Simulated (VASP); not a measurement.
# La (P6_3/mmc) in VASP: single point with PBE

Aim: the single point of La with PBE.

Everything below comes from runs of VASP 6.6.1. Logs are shortened: lines on timing, memory, paths and dates and some standing lists are left out, and cuts for length are marked.

## 1. The cell of the first run

The structure is hexagonal, space group P6_3/mmc (No. 194). The conventional cell has a = 3.770 Å, b = 3.770 Å, c = 12.130 Å, α = 90.00°, β = 90.00°, γ = 120.00°. La (site symmetry -3m) has 12 La at 3.73 to 3.77 Å within 4.9 Å. La (site symmetry -6m2) has 12 La at 3.73 to 3.77 Å within 4.9 Å.

## 2. Single point, PBE

Input file INCAR:

```
SYSTEM = La
ALGO     = Normal         ! electronic algorithm
EDIFF    = 1E-6           ! SCF threshold, eV
ENCUT    = 500            ! plane-wave cutoff, eV
GGA      = PE             ! functional
GGA_COMPAT= .FALSE.      
ISIF     = 2              ! what is computed and relaxed
ISMEAR   = 0              ! smearing method
LASPH    = .TRUE.         ! aspherical terms in the spheres
LCHARG   = .FALSE.        ! write CHGCAR
LMAXMIX  = 6              ! l up to which the mixer works
LREAL    = .FALSE.        ! projectors in reciprocal space
LWAVE    = .FALSE.        ! write WAVECAR
NBANDS   = 30             ! bands
NELM     = 200            ! most SCF steps
PREC     = Accurate       ! precision mode
SIGMA    = 0.05           ! smearing width, eV
```

Input file KPOINTS:

```
k-points
0
G
  6 6 2
  0 0 0
```

Input file POSCAR:

```
La
1.0
    3.7700000000      0.0000000000      0.0000000000
   -1.8850000000      3.2649157723      0.0000000000
    0.0000000000      0.0000000000     12.1300000000
La
4
Direct
    0.0000000000      0.0000000000      0.0000000000
    0.0000000000      0.0000000000      0.5000000000
    0.3333333333      0.6666666667      0.2500000000
    0.6666666667      0.3333333333      0.7500000000
```

Potentials or basis: VASP PAW PBE potentials, release 64 (La).

Run with:

```bash
cat potpaw_PBE.64/La/POTCAR > POTCAR
mpirun -np 1 vasp_std > vasp.out
```

OUTCAR:

```text
SYSTEM = La
   EDIFF = 1E-6
   ENCUT = 500
   GGA = PE
   ISIF = 2
   ISMEAR = 0
   LASPH = .TRUE.
   LREAL = .FALSE.
   NELM = 200
   PREC = Accurate

 ion  position               nearest neighbor table
   1  0.000  0.000  0.000-
   2  0.000  0.000  0.500-
   3  0.333  0.667  0.250-
   4  0.667  0.333  0.750-

  LATTYP: Found a hexagonal cell.
 ALAT       =     3.7700000000
 C/A-ratio  =     3.2175066313

  Lattice vectors:

 A1 = (   3.7700000000,   0.0000000000,   0.0000000000)
 A2 = (  -1.8850000000,   3.2649157723,   0.0000000000)
 A3 = (   0.0000000000,   0.0000000000,  12.1300000000)

Analysis of symmetry for initial positions (statically):
=====================================================================
 Subroutine PRICEL returns:
 Original cell was already a primitive cell.

 Routine SETGRP: Setting up the symmetry group for a
 hexagonal supercell.

 Subroutine GETGRP returns: Found 24 space group operations
 (whereof 12 operations were pure point group operations)
 out of a pool of 24 trial point group operations.

The static configuration has the point symmetry D_3d.
 The point group associated with its full space group is D_6h.

Analysis of symmetry for dynamics (positions and initial velocities):
=====================================================================
 Subroutine PRICEL returns:
 Original cell was already a primitive cell.

 Routine SETGRP: Setting up the symmetry group for a
 hexagonal supercell.

 Subroutine GETGRP returns: Found 24 space group operations
 (whereof 12 operations were pure point group operations)
 out of a pool of 24 trial point group operations.

The dynamic configuration has the point symmetry D_3d.
 The point group associated with its full space group is D_6h.

 Subroutine INISYM returns: Found 24 space group operations
 (whereof 12 operations are pure point group operations),
 and found     1 'primitive' translations

----------------------------------------------------------------------------------------

                                     Primitive cell

  volume of cell :     149.3049

  direct lattice vectors                    reciprocal lattice vectors
     3.770000000  0.000000000  0.000000000     0.265251989  0.153143307  0.000000000
    -1.885000000  3.264915772  0.000000000     0.000000000  0.306286615  0.000000000
     0.000000000  0.000000000 12.130000000     0.000000000  0.000000000  0.082440231

  length of vectors
     3.770000000  3.770000000 12.130000000     0.306286615  0.306286615  0.082440231

  position of ions in fractional coordinates (direct lattice)
     0.000000000  0.000000000  0.000000000
     0.000000000  0.000000000  0.500000000
     0.333333333  0.666666667  0.250000000
     0.666666667  0.333333333  0.750000000

  ion indices of the primitive-cell ions
   primitive index   ion index
                 1           1
                 2           2
                 3           3
                 4           4

----------------------------------------------------------------------------------------

 KPOINTS: k-points

Automatic generation of k-mesh.
 Grid dimensions read from file:
 generate k-points for:    6    6    2

 Generating k-lattice:

  Cartesian coordinates                     Fractional coordinates (reciprocal lattice)
     0.044208665  0.025523885  0.000000000     0.166666667  0.000000000  0.000000000
     0.000000000  0.051047769  0.000000000     0.000000000  0.166666667  0.000000000
     0.000000000  0.000000000  0.041220115     0.000000000  0.000000000  0.500000000

  Length of vectors
     0.051047769  0.051047769  0.041220115

  Shift w.r.t. Gamma in fractional coordinates (k-lattice)
     0.000000000  0.000000000  0.000000000

 Subroutine IBZKPT returns following result:
 ===========================================

 Found     14 irreducible k-points:

 Following reciprocal coordinates:
            Coordinates               Weight
  0.000000  0.000000  0.000000      1.000000
  0.166667  0.000000  0.000000      6.000000
  0.333333  0.000000  0.000000      6.000000
  0.500000 -0.000000  0.000000      3.000000
  0.166667  0.166667  0.000000      6.000000
  0.333333  0.166667  0.000000     12.000000
  0.333333  0.333333  0.000000      2.000000
  0.000000  0.000000  0.500000      1.000000
  0.166667  0.000000  0.500000      6.000000
  0.333333  0.000000  0.500000      6.000000
  0.500000 -0.000000  0.500000      3.000000
  0.166667  0.166667  0.500000      6.000000
  0.333333  0.166667  0.500000     12.000000
  0.333333  0.333333  0.500000      2.000000
   k-points           NKPTS =     14   k-points in BZ     NKDIM =     14   number of bands    NBANDS=     30
   number of dos      NEDOS =    301   number of ions     NIONS =      4
   total plane-waves  NPLWV =  70560
   dimension x,y,z NGX =    28 NGY =   28 NGZ =   90
   dimension x,y,z NGXF=    56 NGYF=   56 NGZF=  180
   ions per type =               4
   NGX,Y,Z   is equivalent  to a cutoff of  12.35, 12.35, 12.33 a.u.
   NGXF,Y,Z  is equivalent  to a cutoff of  24.69, 24.69, 24.67 a.u.
 SYSTEM =  La
   PREC   = accura    normal or accurate (medium, high low for compatibility)
   ISTART =      0    job   : 0-new  1-cont  2-samecut
   ICHARG =      2    charge: 1-file 2-atom 10-const
   ISPIN  =      1    spin polarized calculation?
   LNONCOLLINEAR =      F non collinear calculations
   LSORBIT =      F    spin-orbit coupling
   LASPH  =      T    aspherical Exc in radial PAW
   ENCUT  =  500.0 eV  36.75 Ry    6.06 a.u.   6.87  6.87 22.12*2*pi/ulx,y,z
   NELM   =    200;   NELMIN=  2; NELMDL= -5     # of ELM steps
   EDIFF  = 0.1E-05   stopping-criterion for ELM
   LREAL  =      F    real-space projection
   EDIFFG = 0.1E-04   stopping-criterion for IOM
   NSW    =      0    number of steps for IOM
   IBRION =     -1    ionic relax: 0-MD 1-quasi-New 2-CG
   NFREE  =      0    steps in history (QN), initial steepest desc. (CG)
   ISIF   =      2    stress and relaxation
   ISYM   =      2    0-nonsym 1-usesym 2-fastsym
   POTIM  = 0.5000    time-step for ionic-motion
   TEBEG  =    0.0;   TEEND  =   0.0 temperature during run
   PSTRESS=    0.0 pullay stress
   NELECT =      44.0000    total number of electrons
   NUPDOWN=      -1.0000    fix difference up-down
   EMIN   =  10.00;   EMAX   =-10.00  energy-range for DOS
   EFERMI =   0.00;   METHOD = LEGACY
   ISMEAR =     0;   SIGMA  =   0.05  broadening in eV -4-tet -1-fermi 0-gaus
   EFERMI_NEDOS =   21; number of points for ismear=-14 and -15
   IALGO  =     38    algorithm
   IMIX   =      4    mixing-type and parameters
     AMIX     =   0.40;   BMIX     =  1.00
     AMIX_MAG =   1.60;   BMIX_MAG =  1.00
  volume/ion in A,a.u.               =      37.33       251.89
  Fermi-wavevector in a.u.,A,eV,Ry     =   1.089434  2.058732 16.148305  1.186867
  Thomas-Fermi vector in A             =   2.225637
   LORBIT       =      0    0 simple, 1 ext, 2 COOP (PROOUT), +10 PAW based schemes
   GGA     = PE    functional components
   LHFCALC =     F    Hartree Fock is set to
   AEXX    =    0.0000 exact exchange contribution
   IVDW    =     0    specifies the selected vdW correction
   LEPSILON=     F    determine dielectric tensor
   LRPA    =     F    only Hartree local field effects (RPA)
 non-spin polarized calculation
 Gauss-broadening in eV      SIGMA  =   0.05
  energy-cutoff  :      500.00
  volume of cell :      149.30
 maximum number of plane-waves:      3822
 NGX is ok and might be reduce to    28

 number of electron      43.9999999 magnetization

 Free energy of the ion-electron system (eV)
  ---------------------------------------------------
  ext. energy  EPLUGINS =         0.00000000
  ---------------------------------------------------
  free energy    TOTEN  =       -19.57424234 eV

  energy without entropy =      -19.56805452  energy(sigma->0) =      -19.57114843

 E-fermi :   7.8681     XC(G=0):  -9.5407

 val. band max:        7.8285416488   @ k =   0.3333   0.3333   0.0000
 cond. band min:       7.8887541382   @ k =   0.1667   0.1667   0.0000
 fundamental gap:      0.0602124894
 Fermi energy:         7.8680727616

 k-point     1 :       0.0000    0.0000    0.0000
  band No.  band energies     occupation
      1     -25.0644      2.00000
      2     -24.9756      2.00000
      3     -24.9521      2.00000
      4     -24.8600      2.00000
      5      -9.4550      2.00000
      6      -8.8078      2.00000
[... 22 lines left out ...]
     29       9.2109      0.00000
     30       9.3161      0.00000

 k-point     2 :       0.1667    0.0000    0.0000
  band No.  band energies     occupation
      1     -25.0233      2.00000
      2     -24.9457      2.00000
      3     -24.9222      2.00000
      4     -24.8420      2.00000
      5      -9.3446      2.00000
      6      -8.8601      2.00000
[... 22 lines left out ...]
     29       9.3592      0.00000
     30       9.4105      0.00000

 k-point     3 :       0.3333    0.0000    0.0000
  band No.  band energies     occupation
      1     -24.9330      2.00000
      2     -24.8850      2.00000
      3     -24.8614      2.00000
      4     -24.8126      2.00000
      5      -9.1967      2.00000
      6      -9.1921      2.00000
[... 22 lines left out ...]
     29       9.2487      0.00000
     30       9.4121      0.00000

 k-point     4 :       0.5000   -0.0000    0.0000
  band No.  band energies     occupation
      1     -24.8775      2.00000
      2     -24.8543      2.00000
      3     -24.8305      2.00000
      4     -24.8070      2.00000
      5      -9.4061      2.00000
      6      -9.3660      2.00000
[... 286 lines left out ...]
     29       9.3443      0.00000
     30       9.3479      0.00000

 k-point    13 :       0.3333    0.1667    0.5000
  band No.  band energies     occupation
      1     -24.8691      2.00000
      2     -24.8691      2.00000
      3     -24.8156      2.00000
      4     -24.8156      2.00000
      5      -9.2183      2.00000
      6      -9.2183      2.00000
[... 22 lines left out ...]
     29       9.2930      0.00000
     30       9.2933      0.00000

 k-point    14 :       0.3333    0.3333    0.5000
  band No.  band energies     occupation
      1     -24.8388      2.00000
      2     -24.8388      2.00000
      3     -24.8152      2.00000
      4     -24.8152      2.00000
      5      -9.1231      2.00000
      6      -9.1231      2.00000
[... 22 lines left out ...]
     29       9.3725      0.00000
     30       9.3834      0.00000

------------------------ aborting loop because EDIFF is reached ----------------------------------------

  FORCE on cell =-STRESS in cart. coord.  units (eV):
  Direction    XX          YY          ZZ          XY          YZ          ZX
  --------------------------------------------------------------------------------------
  -------------------------------------------------------------------------------------
  Total        0.1488534      0.1488534      0.0022252      0.0000000     -0.0000000     -0.0000000
  in kB        1.5973320      1.5973320      0.0238785      0.0000000     -0.0000000     -0.0000000
  external PRESSURE =       1.0728475 kB  Pullay stress =       0.0000000 kB

 VOLUME and BASIS-vectors are now :
 -----------------------------------------------------------------------------
  energy-cutoff  :      500.00
  volume of cell :      149.30
      direct lattice vectors                 reciprocal lattice vectors
     3.770000000  0.000000000  0.000000000     0.265251989  0.153143307  0.000000000
    -1.885000000  3.264915772  0.000000000     0.000000000  0.306286615  0.000000000
     0.000000000  0.000000000 12.130000000     0.000000000  0.000000000  0.082440231

 POSITION                                       TOTAL-FORCE (eV/Angst)
 -----------------------------------------------------------------------------------
      0.00000      0.00000      0.00000        -0.000000      0.000000      0.000000
      0.00000      0.00000      6.06500        -0.000000      0.000000      0.000000
     -0.00000      2.17661      3.03250         0.000000     -0.000000     -0.000000
      1.88500      1.08831      9.09750        -0.000000      0.000000      0.000000
 -----------------------------------------------------------------------------------
    total drift:                                0.000000     -0.000000      0.000000

  FREE ENERGIE OF THE ION-ELECTRON SYSTEM (eV)
  ---------------------------------------------------
  free  energy   TOTEN  =       -19.5742423417 eV

  energy  without entropy=      -19.5680545221  energy(sigma->0) =      -19.57114843
```

Wall time 2.9 min (1 thread of Intel Xeon 8481C, shared host); peak memory 0.26 GiB.

Results:

| Quantity | Value |
| --- | --- |
| Free energy | -19.5742 eV |
| Pressure | 0.1 GPa |
| Band gap on the k mesh | zero (bands 22 and 23 overlap by 1.00 eV) |

Stress tensor (GPa, compression positive):
```
0.16 0.00 0.00
0.00 0.16 0.00
0.00 0.00 0.00
```

Caveat: spin-orbit coupling is left out, which moves the levels of the heavy elements.

The gap in the log of VASP goes by the Fermi energy; the results here count the filled bands.